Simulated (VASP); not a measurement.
# ZnS (P6_3mc) in VASP: single point with PBE

Aim: the single point of ZnS with PBE.

Program: VASP 6.6.1. These are calculated values, not measurements. Logs are shortened: lines on timing, memory, paths and dates and some standing lists are left out, and cuts for length are marked.

### 1 The cell of the first run

Symmetry: P6_3mc, No. 186, hexagonal system. The conventional cell has a = 3.811 Å, b = 3.811 Å, c = 6.234 Å, α = 90.00°, β = 90.00°, γ = 120.00°. Within 3.1 Å of Zn (site symmetry 3m) lie 4 S at 2.31 to 2.40 Å. Within 3.1 Å of S (site symmetry 3m) lie 4 Zn at 2.31 to 2.40 Å.

### 2 Single point, PBE

INCAR

```
SYSTEM = ZnS
  PREC = Accurate
  ENCUT = 500
  EDIFF = 1E-6
  ISMEAR = 0
  SIGMA = 0.01
  LREAL = .FALSE.
  LASPH = .TRUE.
  NELM = 120
  ALGO = Normal
  ISIF = 2
  LWAVE = .FALSE.
  LCHARG = .FALSE.
  GGA = PE
  NBANDS = 26
  GGA_COMPAT = .FALSE.
```

KPOINTS

```
Automatic mesh
0
G
  6 6 4
  0 0 0
```

POSCAR

```
ZnS
1.0
    3.8110000000      0.0000000000      0.0000000000
   -1.9055000000      3.3004200000      0.0000000000
    0.0000000000      0.0000000000      6.2340000000
Zn S
2 2
Direct
    0.3333333333      0.6666666667      0.0000000000
    0.6666666667      0.3333333333      0.5000000000
    0.3333333333      0.6666666667      0.3850000000
    0.6666666667      0.3333333333      0.8850000000
```

Potentials or basis: VASP PAW PBE potentials, release 64 (Zn, S).

The run is started by

```bash
cat potpaw_PBE.64/Zn/POTCAR potpaw_PBE.64/S/POTCAR > POTCAR
mpirun -np 1 vasp_std > vasp.out
```

OUTCAR:

```text
SYSTEM = ZnS
   PREC = Accurate
   ENCUT = 500
   EDIFF = 1E-6
   ISMEAR = 0
   LREAL = .FALSE.
   LASPH = .TRUE.
   NELM = 120
   ISIF = 2
   GGA = PE

 ion  position               nearest neighbor table
   1  0.333  0.667  0.000-   4 2.31   4 2.31   4 2.31   3 2.40
   2  0.667  0.333  0.500-   3 2.31   3 2.31   3 2.31   4 2.40
   3  0.333  0.667  0.385-   2 2.31   2 2.31   2 2.31   1 2.40
   4  0.667  0.333  0.885-   1 2.31   1 2.31   1 2.31   2 2.40

  LATTYP: Found a hexagonal cell.
 ALAT       =     3.8110000000
 C/A-ratio  =     1.6357911309

  Lattice vectors:

 A1 = (   3.8110000000,   0.0000000000,   0.0000000000)
 A2 = (  -1.9055000000,   3.3004200000,   0.0000000000)
 A3 = (   0.0000000000,   0.0000000000,   6.2340000000)

Analysis of symmetry for initial positions (statically):
=====================================================================
 Subroutine PRICEL returns:
 Original cell was already a primitive cell.

 Routine SETGRP: Setting up the symmetry group for a
 hexagonal supercell.

 Subroutine GETGRP returns: Found 12 space group operations
 (whereof  6 operations were pure point group operations)
 out of a pool of 24 trial point group operations.

The static configuration has the point symmetry C_3v.
 The point group associated with its full space group is C_6v.

Analysis of symmetry for dynamics (positions and initial velocities):
=====================================================================
 Subroutine PRICEL returns:
 Original cell was already a primitive cell.

 Routine SETGRP: Setting up the symmetry group for a
 hexagonal supercell.

 Subroutine GETGRP returns: Found 12 space group operations
 (whereof  6 operations were pure point group operations)
 out of a pool of 24 trial point group operations.

The dynamic configuration has the point symmetry C_3v.
 The point group associated with its full space group is C_6v.

 Subroutine INISYM returns: Found 12 space group operations
 (whereof  6 operations are pure point group operations),
 and found     1 'primitive' translations

----------------------------------------------------------------------------------------

                                     Primitive cell

  volume of cell :      78.4106

  direct lattice vectors                    reciprocal lattice vectors
     3.811000000  0.000000000  0.000000000     0.262398321  0.151495870  0.000000000
    -1.905500000  3.300420000  0.000000000     0.000000000  0.302991740  0.000000000
     0.000000000  0.000000000  6.234000000     0.000000000  0.000000000  0.160410651

  length of vectors
     3.811000000  3.810997563  6.234000000     0.302991547  0.302991740  0.160410651

  position of ions in fractional coordinates (direct lattice)
     0.333333333  0.666666667  0.000000000
     0.666666667  0.333333333  0.500000000
     0.333333333  0.666666667  0.385000000
     0.666666667  0.333333333  0.885000000

  ion indices of the primitive-cell ions
   primitive index   ion index
                 1           1
                 2           2
                 3           3
                 4           4

----------------------------------------------------------------------------------------

 KPOINTS: Automatic mesh

Automatic generation of k-mesh.
 Grid dimensions read from file:
 generate k-points for:    6    6    4

 Generating k-lattice:

  Cartesian coordinates                     Fractional coordinates (reciprocal lattice)
     0.043733053  0.025249312  0.000000000     0.166666667  0.000000000  0.000000000
     0.000000000  0.050498623  0.000000000     0.000000000  0.166666667  0.000000000
     0.000000000  0.000000000  0.040102663     0.000000000  0.000000000  0.250000000

  Length of vectors
     0.050498591  0.050498623  0.040102663

  Shift w.r.t. Gamma in fractional coordinates (k-lattice)
     0.000000000  0.000000000  0.000000000

 Subroutine IBZKPT returns following result:
 ===========================================

 Found     21 irreducible k-points:

 Following reciprocal coordinates:
            Coordinates               Weight
  0.000000  0.000000  0.000000      1.000000
  0.166667  0.000000  0.000000      6.000000
  0.333333  0.000000  0.000000      6.000000
  0.500000  0.000000  0.000000      3.000000
  0.166667  0.166667  0.000000      6.000000
  0.333333  0.166667  0.000000     12.000000
[... 13 lines left out ...]
  0.333333  0.166667  0.500000     12.000000
  0.333333  0.333333  0.500000      2.000000
   k-points           NKPTS =     21   k-points in BZ     NKDIM =     21   number of bands    NBANDS=     26
   number of dos      NEDOS =    301   number of ions     NIONS =      4
   total plane-waves  NPLWV =  37632
   dimension x,y,z NGX =    28 NGY =   28 NGZ =   48
   dimension x,y,z NGXF=    56 NGYF=   56 NGZF=   96
   ions per type =               2   2
   NGX,Y,Z   is equivalent  to a cutoff of  12.21, 12.21, 12.80 a.u.
   NGXF,Y,Z  is equivalent  to a cutoff of  24.43, 24.43, 25.60 a.u.
 SYSTEM =  ZnS
   PREC   = accura    normal or accurate (medium, high low for compatibility)
   ISTART =      0    job   : 0-new  1-cont  2-samecut
   ICHARG =      2    charge: 1-file 2-atom 10-const
   ISPIN  =      1    spin polarized calculation?
   LNONCOLLINEAR =      F non collinear calculations
   LSORBIT =      F    spin-orbit coupling
   LASPH  =      T    aspherical Exc in radial PAW
   ENCUT  =  500.0 eV  36.75 Ry    6.06 a.u.   6.95  6.95 11.37*2*pi/ulx,y,z
   NELM   =    120;   NELMIN=  2; NELMDL= -5     # of ELM steps
   EDIFF  = 0.1E-05   stopping-criterion for ELM
   LREAL  =      F    real-space projection
   EDIFFG = 0.1E-04   stopping-criterion for IOM
   NSW    =      0    number of steps for IOM
   IBRION =     -1    ionic relax: 0-MD 1-quasi-New 2-CG
   NFREE  =      0    steps in history (QN), initial steepest desc. (CG)
   ISIF   =      2    stress and relaxation
   ISYM   =      2    0-nonsym 1-usesym 2-fastsym
   POTIM  = 0.5000    time-step for ionic-motion
   TEBEG  =    0.0;   TEEND  =   0.0 temperature during run
   PSTRESS=    0.0 pullay stress
   NELECT =      36.0000    total number of electrons
   NUPDOWN=      -1.0000    fix difference up-down
   EMIN   =  10.00;   EMAX   =-10.00  energy-range for DOS
   EFERMI =   0.00;   METHOD = LEGACY
   ISMEAR =     0;   SIGMA  =   0.01  broadening in eV -4-tet -1-fermi 0-gaus
   EFERMI_NEDOS =   21; number of points for ismear=-14 and -15
   IALGO  =     38    algorithm
   IMIX   =      4    mixing-type and parameters
     AMIX     =   0.40;   BMIX     =  1.00
     AMIX_MAG =   1.60;   BMIX_MAG =  1.00
  volume/ion in A,a.u.               =      19.60       132.29
  Fermi-wavevector in a.u.,A,eV,Ry     =   1.262944  2.386618 21.701659  1.595027
  Thomas-Fermi vector in A             =   2.396326
   LORBIT       =      0    0 simple, 1 ext, 2 COOP (PROOUT), +10 PAW based schemes
   GGA     = PE    functional components
   LHFCALC =     F    Hartree Fock is set to
   AEXX    =    0.0000 exact exchange contribution
   IVDW    =     0    specifies the selected vdW correction
   LEPSILON=     F    determine dielectric tensor
   LRPA    =     F    only Hartree local field effects (RPA)
 non-spin polarized calculation
 Gauss-broadening in eV      SIGMA  =   0.01
  energy-cutoff  :      500.00
  volume of cell :       78.41
 maximum number of plane-waves:      2012
 NGX is ok and might be reduce to    28

 number of electron      35.9999977 magnetization

 Free energy of the ion-electron system (eV)
  ---------------------------------------------------
  ext. energy  EPLUGINS =         0.00000000
  ---------------------------------------------------
  free energy    TOTEN  =       -13.65031844 eV

  energy without entropy =      -13.65031844  energy(sigma->0) =      -13.65031844

 E-fermi :   2.2639     XC(G=0):  -9.6507

 val. band max:        2.1637181692   @ k =   0.0000   0.0000   0.0000
 cond. band min:       4.4165175212   @ k =   0.0000   0.0000   0.0000
 fundamental gap:      2.2527993520
 Fermi energy:         2.2638588340

 k-point     1 :       0.0000    0.0000    0.0000
  band No.  band energies     occupation
      1     -11.0298      2.00000
      2     -10.1067      2.00000
      3      -4.2061      2.00000
      4      -4.2061      2.00000
      5      -4.1418      2.00000
      6      -4.1418      2.00000
[... 18 lines left out ...]
     25       9.7861      0.00000
     26      11.4735      0.00000

 k-point     2 :       0.1667    0.0000    0.0000
  band No.  band energies     occupation
      1     -10.8446      2.00000
      2     -10.0028      2.00000
      3      -4.2179      2.00000
      4      -4.1637      2.00000
      5      -4.1292      2.00000
      6      -4.0866      2.00000
[... 18 lines left out ...]
     25      10.4522      0.00000
     26      10.6184      0.00000

 k-point     3 :       0.3333    0.0000    0.0000
  band No.  band energies     occupation
      1     -10.4002      2.00000
      2      -9.8148      2.00000
      3      -4.1974      2.00000
      4      -4.0920      2.00000
      5      -4.0769      2.00000
      6      -3.9655      2.00000
[... 18 lines left out ...]
     25      10.8431      0.00000
     26      11.8384      0.00000

 k-point     4 :       0.5000    0.0000    0.0000
  band No.  band energies     occupation
      1     -10.0937      2.00000
      2      -9.7720      2.00000
      3      -4.1705      2.00000
      4      -4.0662      2.00000
      5      -3.9537      2.00000
      6      -3.9033      2.00000
[... 18 lines left out ...]
     25      11.2486      0.00000
     26      13.5313      0.00000
[... 409 lines left out ...]
      1     -10.2041      2.00000
      2     -10.2041      2.00000
      3      -4.1691      2.00000
      4      -4.1691      2.00000
      5      -4.0729      2.00000
      6      -4.0729      2.00000
[... 18 lines left out ...]
     25      10.6474      0.00000
     26      10.6474      0.00000

 k-point    20 :       0.3333    0.1667    0.5000
  band No.  band energies     occupation
      1      -9.9280      2.00000
      2      -9.9280      2.00000
      3      -4.1104      2.00000
      4      -4.1104      2.00000
      5      -3.9888      2.00000
      6      -3.9888      2.00000
[... 18 lines left out ...]
     25      11.2728      0.00000
     26      11.2728      0.00000

 k-point    21 :       0.3333    0.3333    0.5000
  band No.  band energies     occupation
      1      -9.8333      2.00000
      2      -9.8333      2.00000
      3      -4.0171      2.00000
      4      -4.0171      2.00000
      5      -4.0090      2.00000
      6      -4.0090      2.00000
[... 18 lines left out ...]
     25      11.9395      0.00000
     26      11.9395      0.00000

------------------------ aborting loop because EDIFF is reached ----------------------------------------

  FORCE on cell =-STRESS in cart. coord.  units (eV):
  Direction    XX          YY          ZZ          XY          YZ          ZX
  --------------------------------------------------------------------------------------
  -------------------------------------------------------------------------------------
  Total        1.5633760      1.5633733      0.5372198      0.0000000     -0.0000000      0.0000000
  in kB       31.9447180     31.9446635     10.9770997      0.0000000     -0.0000000      0.0000000
  external PRESSURE =      24.9554938 kB  Pullay stress =       0.0000000 kB

 VOLUME and BASIS-vectors are now :
 -----------------------------------------------------------------------------
  energy-cutoff  :      500.00
  volume of cell :       78.41
      direct lattice vectors                 reciprocal lattice vectors
     3.811000000  0.000000000  0.000000000     0.262398321  0.151495870  0.000000000
    -1.905500000  3.300420000  0.000000000     0.000000000  0.302991740  0.000000000
     0.000000000  0.000000000  6.234000000     0.000000000  0.000000000  0.160410651

 POSITION                                       TOTAL-FORCE (eV/Angst)
 -----------------------------------------------------------------------------------
     -0.00000      2.20028      0.00000         0.000000     -0.000000      0.323858
      1.90550      1.10014      3.11700         0.000000     -0.000000      0.323858
     -0.00000      2.20028      2.40009        -0.000000     -0.000000     -0.323858
      1.90550      1.10014      5.51709         0.000000      0.000000     -0.323858
 -----------------------------------------------------------------------------------
    total drift:                               -0.000000     -0.000000      0.000358

  FREE ENERGIE OF THE ION-ELECTRON SYSTEM (eV)
  ---------------------------------------------------
  free  energy   TOTEN  =       -13.6503184425 eV

  energy  without entropy=      -13.6503184425  energy(sigma->0) =      -13.65031844
```

It took 29 s on 1 thread of Intel Xeon 8481C, shared host; peak memory 0.19 GiB.

What came out:

```
Free energy            : -13.6503 eV
Pressure               : 2.5 GPa
Largest force          : 0.324 eV/Å
Band gap on the k mesh : 2.25 eV
```

Forces in eV/Å, atoms in the order of the input:
```
Zn   0.000  0.000  0.324
Zn   0.000  0.000  0.324
S    0.000  0.000 -0.324
S    0.000  0.000 -0.324
```

Stress tensor (GPa, compression positive):
```
3.19 0.00 0.00
0.00 3.19 0.00
0.00 0.00 1.10
```
